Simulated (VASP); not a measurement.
# Au (I4_1/amd) in VASP: notebook, part 2 of 2

VASP 6.6.1.

### Step 4. Relaxation of cell and atoms, PBEsol

INCAR

```
SYSTEM = Au
PREC = Accurate
ENCUT = 600
EDIFF = 1E-6
ISMEAR = 0
SIGMA = 0.1
LREAL = .False.
LASPH = .True.
NELM = 60
ALGO = Normal
ISIF = 3
LWAVE = .False.
LCHARG = .False.
GGA = PS
IBRION = 2
NSW = 80
EDIFFG = -0.05
```

KPOINTS

```
Automatic mesh
0
Gamma
  8 8 8
  0 0 0
```

POSCAR

```
Au
1.0
   -2.9270896287      2.9270896287      1.5431055980
    2.9270896287     -2.9270896287      1.5431055980
    2.9270896287      2.9270896287     -1.5431055980
Au
2
Direct
    0.7500000000      0.2500000000      0.5000000000
    0.0000000000      0.0000000000      0.0000000000
```

Potentials or basis: VASP PAW PBE potentials, release 64 (Au).

The run is started by

```bash
$ cat potpaw_PBE.64/Au/POTCAR > POTCAR
$ mpirun -np 1 vasp_std > vasp.out
```

OUTCAR:

```text
SYSTEM = Au
   PREC = Accurate
   ENCUT = 600
   EDIFF = 1E-6
   ISMEAR = 0
   LREAL = .False.
   LASPH = .True.
   NELM = 60
   ISIF = 3
   GGA = PS
   IBRION = 2
   NSW = 80
   EDIFFG = -0.05

 ion  position               nearest neighbor table
   1  0.750  0.250  0.500-   2 3.03   2 3.03   2 3.03   2 3.03
   2  0.000  0.000  0.000-   1 3.03   1 3.03   1 3.03   1 3.03

  LATTYP: Found a body centered tetragonal cell.
 ALAT       =     5.8541792574
 C/A-ratio  =     0.5271808498

  Lattice vectors:

 A1 = (  -2.9270896287,   2.9270896287,   1.5431055980)
 A2 = (   2.9270896287,  -2.9270896287,   1.5431055980)
 A3 = (   2.9270896287,   2.9270896287,  -1.5431055980)

Analysis of symmetry for initial positions (statically):
=====================================================================
 Subroutine PRICEL returns:
 Original cell was already a primitive cell.

 Routine SETGRP: Setting up the symmetry group for a
 body centered tetragonal supercell.

 Subroutine GETGRP returns: Found 16 space group operations
 (whereof  8 operations were pure point group operations)
 out of a pool of 16 trial point group operations.

The static configuration has the point symmetry D_2d.
 The point group associated with its full space group is D_4h.

Analysis of symmetry for dynamics (positions and initial velocities):
=====================================================================
 Subroutine PRICEL returns:
 Original cell was already a primitive cell.

 Routine SETGRP: Setting up the symmetry group for a
 body centered tetragonal supercell.

 Subroutine GETGRP returns: Found 16 space group operations
 (whereof  8 operations were pure point group operations)
 out of a pool of 16 trial point group operations.

The dynamic configuration has the point symmetry D_2d.
 The point group associated with its full space group is D_4h.

 Subroutine INISYM returns: Found 16 space group operations
 (whereof  8 operations are pure point group operations),
 and found     1 'primitive' translations

----------------------------------------------------------------------------------------

                                     Primitive cell

  volume of cell :      52.8844

  direct lattice vectors                    reciprocal lattice vectors
    -2.927089629  2.927089629  1.543105598     0.000000000  0.170818138  0.324021895
     2.927089629 -2.927089629  1.543105598     0.170818138  0.000000000  0.324021895
     2.927089629  2.927089629 -1.543105598     0.170818138  0.170818138  0.000000000

  length of vectors
     4.417791561  4.417791561  4.417791561     0.366290902  0.366290902  0.241573327

  position of ions in fractional coordinates (direct lattice)
     0.750000000  0.250000000  0.500000000
     0.000000000  0.000000000  0.000000000

  ion indices of the primitive-cell ions
   primitive index   ion index
                 1           1
                 2           2

----------------------------------------------------------------------------------------

 KPOINTS: Automatic mesh

Automatic generation of k-mesh.
 Grid dimensions read from file:
 generate k-points for:    8    8    8

 Generating k-lattice:

  Cartesian coordinates                     Fractional coordinates (reciprocal lattice)
     0.000000000  0.021352267  0.040502737     0.125000000  0.000000000 -0.000000000
     0.021352267  0.000000000  0.040502737     0.000000000  0.125000000 -0.000000000
     0.021352267  0.021352267  0.000000000     0.000000000  0.000000000  0.125000000

  Length of vectors
     0.045786363  0.045786363  0.030196666

  Shift w.r.t. Gamma in fractional coordinates (k-lattice)
     0.000000000  0.000000000  0.000000000

 Subroutine IBZKPT returns following result:
 ===========================================

 Found     59 irreducible k-points:

 Following reciprocal coordinates:
            Coordinates               Weight
  0.000000  0.000000  0.000000      1.000000
  0.125000  0.000000 -0.000000      8.000000
  0.250000  0.000000 -0.000000      8.000000
  0.375000  0.000000 -0.000000      8.000000
  0.500000  0.000000 -0.000000      4.000000
  0.125000  0.125000 -0.000000      8.000000
[... 16 lines left out ...]
  0.250000  0.125000  0.125000     16.000000
  0.375000  0.125000  0.125000      8.000000
 [... further k-points ...]
   k-points           NKPTS =     59   k-points in BZ     NKDIM =     59   number of bands    NBANDS=     15
   number of dos      NEDOS =    301   number of ions     NIONS =      2
   total plane-waves  NPLWV =  46656
   dimension x,y,z NGX =    36 NGY =   36 NGZ =   36
   dimension x,y,z NGXF=    72 NGYF=   72 NGZF=   72
   ions per type =               2
   NGX,Y,Z   is equivalent  to a cutoff of  13.55, 13.55, 13.55 a.u.
   NGXF,Y,Z  is equivalent  to a cutoff of  27.09, 27.09, 27.09 a.u.
 SYSTEM =  Au
   PREC   = accura    normal or accurate (medium, high low for compatibility)
   ISTART =      0    job   : 0-new  1-cont  2-samecut
   ICHARG =      2    charge: 1-file 2-atom 10-const
   ISPIN  =      1    spin polarized calculation?
   LNONCOLLINEAR =      F non collinear calculations
   LSORBIT =      F    spin-orbit coupling
   LASPH  =      T    aspherical Exc in radial PAW
   ENCUT  =  600.0 eV  44.10 Ry    6.64 a.u.   8.82  8.82  8.82*2*pi/ulx,y,z
   NELM   =     60;   NELMIN=  2; NELMDL= -5     # of ELM steps
   EDIFF  = 0.1E-05   stopping-criterion for ELM
   LREAL  =      F    real-space projection
   EDIFFG = -.5E-01   stopping-criterion for IOM
   NSW    =     80    number of steps for IOM
   IBRION =      2    ionic relax: 0-MD 1-quasi-New 2-CG
   NFREE  =      1    steps in history (QN), initial steepest desc. (CG)
   ISIF   =      3    stress and relaxation
   ISYM   =      2    0-nonsym 1-usesym 2-fastsym
   POTIM  = 0.5000    time-step for ionic-motion
   TEBEG  =    0.0;   TEEND  =   0.0 temperature during run
   PSTRESS=    0.0 pullay stress
   NELECT =      22.0000    total number of electrons
   NUPDOWN=      -1.0000    fix difference up-down
   EMIN   =  10.00;   EMAX   =-10.00  energy-range for DOS
   EFERMI =   0.00;   METHOD = LEGACY
   ISMEAR =     0;   SIGMA  =   0.10  broadening in eV -4-tet -1-fermi 0-gaus
   EFERMI_NEDOS =   21; number of points for ismear=-14 and -15
   IALGO  =     38    algorithm
   IMIX   =      4    mixing-type and parameters
     AMIX     =   0.40;   BMIX     =  1.00
     AMIX_MAG =   1.60;   BMIX_MAG =  1.00
  volume/ion in A,a.u.               =      26.44       178.44
  Fermi-wavevector in a.u.,A,eV,Ry     =   1.222099  2.309433 20.320665  1.493527
  Thomas-Fermi vector in A             =   2.357258
   LORBIT       =      0    0 simple, 1 ext, 2 COOP (PROOUT), +10 PAW based schemes
   GGA     = PS    functional components
   LHFCALC =     F    Hartree Fock is set to
   AEXX    =    0.0000 exact exchange contribution
   IVDW    =     0    specifies the selected vdW correction
   LEPSILON=     F    determine dielectric tensor
   LRPA    =     F    only Hartree local field effects (RPA)
 conjugate gradient relaxation of ions
 non-spin polarized calculation
 Gauss-broadening in eV      SIGMA  =   0.10
  energy-cutoff  :      600.00
  volume of cell :       52.88
 maximum number of plane-waves:      1790
   NGX = 17   NGY = 17   NGZ = 17

--------------------------------------- Ionic step        1  -------------------------------------------

 number of electron      22.0000000 magnetization

 Free energy of the ion-electron system (eV)
  ---------------------------------------------------
  ext. energy  EPLUGINS =         0.00000000
  ---------------------------------------------------
  free energy    TOTEN  =        -6.10107554 eV

  energy without entropy =       -6.09607467  energy(sigma->0) =       -6.09857510

 E-fermi :   3.4357     XC(G=0): -10.3536

 val. band max:        3.3780084360   @ k =   0.5000   0.2500   0.1250
 cond. band min:       3.4444160668   @ k =  -0.3750   0.3750   0.2500
 fundamental gap:      0.0664076309
 Fermi energy:         3.4357161959

 k-point     1 :       0.0000    0.0000    0.0000
  band No.  band energies     occupation
      1      -2.6698      2.00000
      2      -0.5531      2.00000
      3      -0.5478      2.00000
      4      -0.4420      2.00000
      5      -0.1608      2.00000
      6       1.3189      2.00000
      7       1.3189      2.00000
      8       1.3513      2.00000
      9       1.3513      2.00000
     10       1.8576      2.00000
     11       2.3490      2.00000
     12       7.4433      0.00000
     13       7.4433      0.00000
     14       7.8947      0.00000
     15      13.7143      0.00000
[... 519 lines left out ...]
  energy  without entropy=       -7.4621397963  energy(sigma->0) =       -7.46457224

--------------------------------------- Ionic step        4  -------------------------------------------

 number of electron      22.0000001 magnetization

 Free energy of the ion-electron system (eV)
  ---------------------------------------------------
  ext. energy  EPLUGINS =         0.00000000
  ---------------------------------------------------
  free energy    TOTEN  =        -7.46788841 eV

  energy without entropy =       -7.46298312  energy(sigma->0) =       -7.46543577

 E-fermi :   7.7072     XC(G=0): -12.2969

 val. band max:        7.6603787972   @ k =  -0.3750  -0.3750   0.1250
 cond. band min:       7.7172014800   @ k =  -0.3750   0.3750   0.3750
 fundamental gap:      0.0568226828
 Fermi energy:         7.7072204418

 k-point     1 :       0.0000    0.0000    0.0000
  band No.  band energies     occupation
      1      -1.1562      2.00000
      2       1.5487      2.00000
      3       1.7851      2.00000
      4       1.7971      2.00000
      5       2.2936      2.00000
      6       5.2028      2.00000
      7       5.2028      2.00000
      8       5.2429      2.00000
      9       5.2429      2.00000
     10       6.0961      2.00000
     11       6.9836      2.00000
     12      11.5287      0.00000
     13      11.5287      0.00000
     14      15.0327      0.00000
     15      20.0423      0.00000
[... 443 lines left out ...]
  FREE ENERGIE OF THE ION-ELECTRON SYSTEM (eV)
  ---------------------------------------------------
  free  energy   TOTEN  =        -7.4678884136 eV

  energy  without entropy=       -7.4629831202  energy(sigma->0) =       -7.46543577

 reached required accuracy - stopping structural energy minimisation
```

Wall time 95 s (1 thread of AMD EPYC 9R45 (Zen 5), shared host); peak memory 0.21 GiB.

What came out:

* Free energy: -7.4679 eV
* Relaxed volume: 18.60 Å³/atom
* Relaxed cell: a = 3.948 Å, b = 3.948 Å, c = 3.948 Å, α = 96.73°, β = 96.73°, γ = 139.96°
* Space group after relaxing (to 0.1 Å): I4_1/amd (No. 141)
* Energy gained by relaxing: 683.4 meV/atom
* Ionic steps: 4
* Pressure after relaxing: 0.0 GPa
* Band gap on the k mesh: zero (bands 11 and 12 overlap by 4.59 eV)

The path:
```tsv
step	energy change (eV)	largest force (eV/Å)	pressure (GPa)	volume (Å³)
1	0.0000	0.0000	-18.17	52.88
2	-1.0929	0.0000	24.09	33.08
3	-1.3659	0.0000	-1.04	37.46
4	-1.3668	0.0000	-0.02	37.19
```

Final structure:
```yaml
crystal:
  lattice:
    - [-2.62286, 2.62286, 1.35155]
    - [2.62286, -2.62286, 1.35155]
    - [2.62286, 2.62286, -1.35155]
  atoms:
    - { symbol: Au, position: [0.75000, 0.25000, 0.50000] }
    - { symbol: Au, position: [0.00000, 0.00000, 0.00000] }
```

Levels at points of the mesh, in eV from the Fermi level:
| k point | band 9 | band 10 | band 11 | band 12 | band 13 | band 14 |
| --- | --- | --- | --- | --- | --- | --- |
| (0.00, 0.00, 0.00) | -2.46 | -1.61 | -0.72 | 3.82 | 3.82 | 7.33 |
| (0.50, 0.00, 0.00) | -1.99 | -1.60 | 0.99 | 2.95 | 5.29 | 6.65 |
| (0.50, 0.50, 0.00) | -2.06 | -2.06 | -1.90 | -1.90 | 9.72 | 9.72 |
| (0.50, 0.50, 0.50) | -2.33 | -2.33 | -1.03 | -1.03 | 2.10 | 2.10 |

Caveat: the volume moved by over 15 % at a fixed basis, so the end points are rough; the PAW data sets were made with another functional, which shifts forces and pressure a little; spin-orbit coupling is left out, which moves the levels of the heavy elements.

### Step 5. The runs side by side

| task | cell | k mesh | cutoff (eV) | gap on the mesh (eV) | pressure (GPa) |
| --- | --- | --- | --- | --- | --- |
| single point | a = 4.418 Å, angles 97.0, 97.0, 139.1°, 2 atoms | 6 × 6 × 6 | 520 | none | -18.3 |
| single point | a = 3.951 Å, angles 96.7, 96.7, 140.0°, 2 atoms | 8 × 8 × 8 | 520 | none | -0.4 |
| relaxation of cell and atoms | relaxed from a = 4.418 Å, angles 97.0, 97.0, 139.1°, 2 atoms | 8 × 8 × 8 | 600 | none | 0.0 |

Alike in all rows: level PBEsol; potentials or basis VASP PAW PBE potentials, release 64 (Au); no spin polarisation; smearing gaussian 0.1 eV.

Caveats: some runs use coarse meshes; the PAW data sets were made with another functional, which shifts forces and pressure a little; spin-orbit coupling is left out, which moves the levels of the heavy elements; the volume moved by over 15 % at a fixed basis, so the end points are rough (at least some runs).

Total energies depend on the potentials used, so only differences within one code and one set of settings carry meaning.
